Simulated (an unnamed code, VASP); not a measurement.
**Al2Cu in VASP and in the unnamed code**

File INCAR:

```
SYSTEM = Al2Cu
  PREC = Accurate
  ENCUT = 520
  EDIFF = 1E-7
  ISMEAR = 0
  SIGMA = 0.1
  LREAL = .False.
  LASPH = .True.
  NELM = 60
  ALGO = Fast
  ISIF = 2
  LWAVE = .False.
  LCHARG = .True.
  GGA = CA
  LELF = .True.
  LVHAR = .True.
  NBANDS = 26
```

The input KPOINTS:

```
Automatic mesh
0
Gamma
  6 6 6
  0 0 0
```

Contents of POSCAR:

```
Al2Cu
1.0
   -2.9988978300      2.9988978300      2.3927372900
    2.9988978300     -2.9988978300      2.3927372900
    2.9988978300      2.9988978300     -2.3927372900
Al Cu
4 2
Direct
    0.3413930800      0.1586069200      0.5000000000
    0.1586069200      0.6586069200      0.8172138400
    0.8413930800      0.3413930800      0.1827861600
    0.6586069200      0.8413930800      0.5000000000
    0.7500000000      0.7500000000      0.0000000000
    0.2500000000      0.2500000000      0.0000000000
```

Input for the unnamed code:

```yaml
crystal:
  lattice:
    - [-2.99889783, 2.99889783, 2.39273729]
    - [2.99889783, -2.99889783, 2.39273729]
    - [2.99889783, 2.99889783, -2.39273729]
  atoms:
    - { symbol: Al, position: [0.34139308, 0.15860692, 0.5] }
    - { symbol: Al, position: [0.15860692, 0.65860692, 0.81721384] }
    - { symbol: Al, position: [0.84139308, 0.34139308, 0.18278616] }
    - { symbol: Al, position: [0.65860692, 0.84139308, 0.5] }
    - { symbol: Cu, position: [0.75, 0.75, 0.0] }
    - { symbol: Cu, position: [0.25, 0.25, 0.0] }
basis:
  ecutwfc: 420
kpoints:
  mp_grid: { grid: [6, 6, 6] }
hamiltonian:
  xc: lda
  pseudopotentials: { kind: paw, paw: { folder: soft_1 } }
scf:
  occupations: { method: gaussian, width: 0.1 }
output:
  forces: true
  stress: true
  eigenvalues: true
```

Alike in both runs: task single point; functional LDA; k mesh 6 × 6 × 6; occupations gaussian, width 0.1 eV; no spin polarisation.

|  | VASP | unnamed code |
| --- | --- | --- |
| version | VASP 6.6.1 | unnamed code |
| potentials or method | VASP PAW LDA potentials, release 64 (Al, Cu) | scalar-relativistic, plane waves, PAW |
| plane-wave cutoff (eV) | 520 | 420 |
| valence electrons in the cell | 34 | 50 |

```tsv
	VASP	unnamed code	unnamed code less VASP
gap on the k mesh at the Fermi level (eV)	none	none	-
pressure (GPa)	-2.1	-2.4	-0.30
traceless stress, the component that is largest in VASP (GPa)	2.20	2.27	+0.070
rms of the force components (eV/Å)	0.025	0.026	+0.0014
```

The unnamed code warns that its potentials were made for another functional, while VASP's fit it. LDA's correlation is that of Perdew and Zunger in VASP and of Perdew and Wang (1992) in the unnamed code. Atom by atom the forces differ by 0.001 eV/Å (rms over components). A gap of «none» marks a metal or a gap that the smearing closes. VASP's potentials hold 34 valence electrons a cell and the unnamed code's 50, so a difference there can come from the potentials and not from the codes.

Cost of the runs:

- unnamed code: 0.99 s of wall time on 4 threads of an Intel Xeon 6975P-C (Granite Rapids), started by `dft run input.yaml --threads 4 --pin off --max-ram 10240MiB --backend cpu --events-out ev --progress --plain --runs-dir out`.

Each run was timed once on a shared host, so it is rough. A time includes anything else that the run computed. The unnamed code was a development build.
